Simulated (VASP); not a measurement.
# AlAs (Imm2) in VASP: notebook, part 2 of 2

VASP 6.6.1. The steps go on from the part before.

## (3) Relaxation of the atoms, PBEsol (strained cell)

Contents of INCAR:

```
PREC = Accurate
ENCUT = 450
EDIFF = 1E-7
ISMEAR = 0
SIGMA = 0.02
LREAL = F
LASPH = T
NELM = 120
ALGO = Normal
ISIF = 2
LWAVE = F
LCHARG = F
GGA = PS
IBRION = 2
NSW = 60
EDIFFG = -0.002
GGA_COMPAT = F
NELMIN = 4
```

Contents of KPOINTS:

```
Automatic mesh
0
Gamma
  8 8 8
```

Contents of POSCAR:

```
AlAs
1.0
    0.0144565403      2.8511141326      2.8230804103
    2.8511141326      0.0144565403      2.8230804103
    2.8655706729      2.8655706729      0.0000000000
Al As
1 1
Direct
    0.0008044669      0.0008044669     -0.0008044669
    0.2491955331      0.2491955331      0.2508044669
```

Potentials or basis: VASP PAW PBE potentials, release 64 (Al, As).

Run with:

```console
> cat potpaw_PBE.64/Al/POTCAR potpaw_PBE.64/As/POTCAR > POTCAR
> mpirun -np 1 vasp_std > vasp.out
```

OUTCAR:

```text
PREC = Accurate
   ENCUT = 450
   EDIFF = 1E-7
   ISMEAR = 0
   LREAL = F
   LASPH = T
   NELM = 120
   ISIF = 2
   GGA = PS
   IBRION = 2
   NSW = 60
   EDIFFG = -0.002
   NELMIN = 4

 ion  position               nearest neighbor table
   1  0.001  0.001  0.999-   2 2.46   2 2.46   2 2.46   2 2.46
   2  0.249  0.249  0.251-   1 2.46   1 2.46   1 2.46   1 2.46

  LATTYP: Found a body centered orthorhombic cell.
 ALAT       =     4.0116396388
 B/A-ratio  =     1.0101926580
 C/A-ratio  =     1.4074446682

  Lattice vectors:

 A1 = (   2.8511141326,   0.0144565403,  -2.8230804103)
 A2 = (  -2.8511141326,  -0.0144565403,  -2.8230804103)
 A3 = (   0.0144565403,   2.8511141326,   2.8230804103)

Analysis of symmetry for initial positions (statically):
=====================================================================
 Subroutine PRICEL returns:
 Original cell was already a primitive cell.

 Routine SETGRP: Setting up the symmetry group for a
 body centered orthorhombic supercell.

 Subroutine GETGRP returns: Found  4 space group operations
 (whereof  4 operations were pure point group operations)
 out of a pool of  8 trial point group operations.

The static configuration has the point symmetry C_2v.

Analysis of symmetry for dynamics (positions and initial velocities):
=====================================================================
 Subroutine PRICEL returns:
 Original cell was already a primitive cell.

 Routine SETGRP: Setting up the symmetry group for a
 body centered orthorhombic supercell.

 Subroutine GETGRP returns: Found  4 space group operations
 (whereof  4 operations were pure point group operations)
 out of a pool of  8 trial point group operations.

The dynamic configuration has the point symmetry C_2v.

 Subroutine INISYM returns: Found  4 space group operations
 (whereof  4 operations are pure point group operations),
 and found     1 'primitive' translations

----------------------------------------------------------------------------------------

                                     Primitive cell

  volume of cell :      45.8956

  direct lattice vectors                    reciprocal lattice vectors
     0.014456540  2.851114133  2.823080410    -0.176263784  0.176263784  0.177111498
     2.851114133  0.014456540  2.823080410     0.176263784 -0.176263784  0.177111498
     2.865570673  2.865570673  0.000000000     0.174485314  0.174485314 -0.177111498

  length of vectors
     4.012336450  4.012336450  4.052528910     0.305788040  0.305788040  0.303741226

  position of ions in fractional coordinates (direct lattice)
     0.000804467  0.000804467  0.999195533
     0.249195533  0.249195533  0.250804467

  ion indices of the primitive-cell ions
   primitive index   ion index
                 1           1
                 2           2

[... 104 lines left out ...]
 Gauss-broadening in eV      SIGMA  =   0.02
  energy-cutoff  :      450.00
  volume of cell :       45.90
 maximum number of plane-waves:      1006
   NGX = 13   NGY = 13   NGZ = 13

--------------------------------------- Ionic step        1  -------------------------------------------

 number of electron       8.0000000 magnetization

 Free energy of the ion-electron system (eV)
  ---------------------------------------------------
  ext. energy  EPLUGINS =         0.00000000
  ---------------------------------------------------
  free energy    TOTEN  =       -10.06341550 eV

  energy without entropy =      -10.06341550  energy(sigma->0) =      -10.06341550

------------------------ aborting loop because EDIFF is reached ----------------------------------------

  FORCE on cell =-STRESS in cart. coord.  units (eV):
  Direction    XX          YY          ZZ          XY          YZ          ZX
  --------------------------------------------------------------------------------------
  -------------------------------------------------------------------------------------
  Total       -0.0709702     -0.0709702      0.0753421     -0.1451654      0.0000000      0.0000000
  in kB       -2.4775090     -2.4775090      2.6301302     -5.0676021      0.0000000      0.0000000
  external PRESSURE =      -0.7749626 kB  Pullay stress =       0.0000000 kB

 VOLUME and BASIS-vectors are now :
 -----------------------------------------------------------------------------
  energy-cutoff  :      450.00
  volume of cell :       45.90
      direct lattice vectors                 reciprocal lattice vectors
     0.014456540  2.851114133  2.823080410    -0.176263784  0.176263784  0.177111498
     2.851114133  0.014456540  2.823080410     0.176263784 -0.176263784  0.177111498
     2.865570673  2.865570673  0.000000000     0.174485314  0.174485314 -0.177111498

 POSITION                                       TOTAL-FORCE (eV/Angst)
 -----------------------------------------------------------------------------------
      2.86557      2.86557      0.00454         0.000000      0.000000     -0.002606
      1.43279      1.43279      1.40700        -0.000000     -0.000000      0.002606
 -----------------------------------------------------------------------------------
    total drift:                                0.000000      0.000000     -0.000007

  FREE ENERGIE OF THE ION-ELECTRON SYSTEM (eV)
  ---------------------------------------------------
  free  energy   TOTEN  =       -10.0634155039 eV

  energy  without entropy=      -10.0634155039  energy(sigma->0) =      -10.06341550

--------------------------------------- Ionic step        2  -------------------------------------------

 number of electron       8.0000000 magnetization

 Free energy of the ion-electron system (eV)
  ---------------------------------------------------
  ext. energy  EPLUGINS =         0.00000000
  ---------------------------------------------------
  free energy    TOTEN  =       -10.06341589 eV

  energy without entropy =      -10.06341589  energy(sigma->0) =      -10.06341589

 E-fermi :   3.8276     XC(G=0):  -9.1497

 val. band max:        3.7321278038   @ k =   0.0000   0.0000   0.0000
 cond. band min:       5.0037201421   @ k =   0.5000   0.5000   0.0000
 fundamental gap:      1.2715923383
 Fermi energy:         3.8276056457

 k-point     1 :       0.0000    0.0000    0.0000
  band No.  band energies     occupation
      1      -8.1189      2.00000
      2       3.6446      2.00000
      3       3.7278      2.00000
      4       3.7321      2.00000
      5       5.5839      0.00000
      6       7.8937      0.00000
      7       7.9378      0.00000
      8       8.0061      0.00000
[... 243 lines left out ...]
 k-point    24 :       0.2500    0.0000    0.1250
  band No.  band energies     occupation
      1      -7.5834      2.00000
      2       0.8262      2.00000
      3       2.8046      2.00000
      4       2.8704      2.00000
      5       6.9542      0.00000
      6       7.6996      0.00000
      7       9.2292      0.00000
      8       9.3581      0.00000

 [... further k-points ...]

------------------------ aborting loop because EDIFF is reached ----------------------------------------

  FORCE on cell =-STRESS in cart. coord.  units (eV):
  Direction    XX          YY          ZZ          XY          YZ          ZX
  --------------------------------------------------------------------------------------
  -------------------------------------------------------------------------------------
  Total       -0.0705331     -0.0705331      0.0758274     -0.1471336      0.0000000      0.0000000
  in kB       -2.4622500     -2.4622500      2.6470718     -5.1363099      0.0000000      0.0000000
  external PRESSURE =      -0.7591427 kB  Pullay stress =       0.0000000 kB

 VOLUME and BASIS-vectors are now :
 -----------------------------------------------------------------------------
  energy-cutoff  :      450.00
  volume of cell :       45.90
      direct lattice vectors                 reciprocal lattice vectors
     0.014456540  2.851114133  2.823080410    -0.176263784  0.176263784  0.177111498
     2.851114133  0.014456540  2.823080410     0.176263784 -0.176263784  0.177111498
     2.865570673  2.865570673  0.000000000     0.174485314  0.174485314 -0.177111498

 POSITION                                       TOTAL-FORCE (eV/Angst)
 -----------------------------------------------------------------------------------
      2.86557      2.86557      0.00442         0.000000      0.000000     -0.000331
      1.43279      1.43279      1.40712        -0.000000     -0.000000      0.000331
 -----------------------------------------------------------------------------------
    total drift:                                0.000000      0.000000     -0.000005

  FREE ENERGIE OF THE ION-ELECTRON SYSTEM (eV)
  ---------------------------------------------------
  free  energy   TOTEN  =       -10.0634158897 eV

  energy  without entropy=      -10.0634158897  energy(sigma->0) =      -10.06341589

 reached required accuracy - stopping structural energy minimisation
```

OSZICAR:

```text
N       E                     dE             d eps       ncg     rms          rms(c)
DAV:   1     0.111998403715E+02    0.11200E+02   -0.27780E+03  1536   0.652E+02
DAV:   2    -0.982258330738E+01   -0.21022E+02   -0.20055E+02  2080   0.837E+01
DAV:   3    -0.103261274750E+02   -0.50354E+00   -0.50354E+00  1800   0.173E+01
DAV:   4    -0.103285802166E+02   -0.24527E-02   -0.24527E-02  2552   0.136E+00
DAV:   5    -0.103285836592E+02   -0.34425E-05   -0.34425E-05  1848   0.412E-02    0.324E+00
DAV:   6    -0.101114286754E+02    0.21715E+00   -0.42024E-01  1720   0.290E+00    0.184E+00
DAV:   7    -0.100651714787E+02    0.46257E-01   -0.18647E-01  2024   0.206E+00    0.659E-01
DAV:   8    -0.100633154131E+02    0.18561E-02   -0.97704E-03  1584   0.592E-01    0.919E-02
DAV:   9    -0.100633630258E+02   -0.47613E-04   -0.32143E-04  2192   0.135E-01    0.506E-02
DAV:  10    -0.100634139871E+02   -0.50961E-04   -0.59301E-05  1880   0.550E-02    0.608E-03
DAV:  11    -0.100634155445E+02   -0.15575E-05   -0.73168E-06  2008   0.150E-02    0.320E-03
DAV:  12    -0.100634154926E+02    0.51966E-07   -0.12170E-06  1920   0.615E-03    0.149E-03
DAV:  13    -0.100634155039E+02   -0.11317E-07   -0.40543E-08  1000   0.143E-03
   1 F= -.10063416E+02 E0= -.10063416E+02  d E =-.100634E+02
       N       E                     dE             d eps       ncg     rms          rms(c)
DAV:   1    -0.100634158530E+02   -0.36043E-06   -0.12044E-05  1760   0.230E-02    0.788E-04
DAV:   2    -0.100634158912E+02   -0.38202E-07   -0.41316E-07  2080   0.488E-03    0.363E-04
DAV:   3    -0.100634158895E+02    0.16655E-08   -0.54472E-09   800   0.554E-04    0.174E-04
DAV:   4    -0.100634158897E+02   -0.19577E-09   -0.26535E-09   760   0.357E-04
   2 F= -.10063416E+02 E0= -.10063416E+02  d E =-.385843E-06
```

Run time: 61 s. Hardware: 1 thread of Intel Xeon 8259CL, shared host; peak memory 0.17 GiB.

What came out:

| Item | Value |
| --- | --- |
| Free energy | -10.0634 eV |
| Energy gained by relaxing | 0.0 meV/atom |
| Ionic steps | 2 |
| Pressure after relaxing | -0.1 GPa |
| Band gap on the k mesh | 1.27 eV (least direct gap 1.85 eV) |

Final structure:
```cif
data_structure
_symmetry_space_group_name_H-M 'P 1'
_symmetry_Int_Tables_number 1
_cell_length_a 4.0123
_cell_length_b 4.0123
_cell_length_c 4.0525
_cell_angle_alpha 59.668
_cell_angle_beta 59.668
_cell_angle_gamma 59.989
_cell_volume 45.90
loop_
_atom_site_label
_atom_site_type_symbol
_atom_site_fract_x
_atom_site_fract_y
_atom_site_fract_z
_atom_site_occupancy
Al1 Al 0.00078 0.00078 0.99922 1
As1 As 0.24922 0.24922 0.25078 1
```

Caveat: the cell differs from its parent crystal (strained cell); the PAW data sets were made with another functional, which shifts forces and pressure a little. A k mesh can miss the band edges.
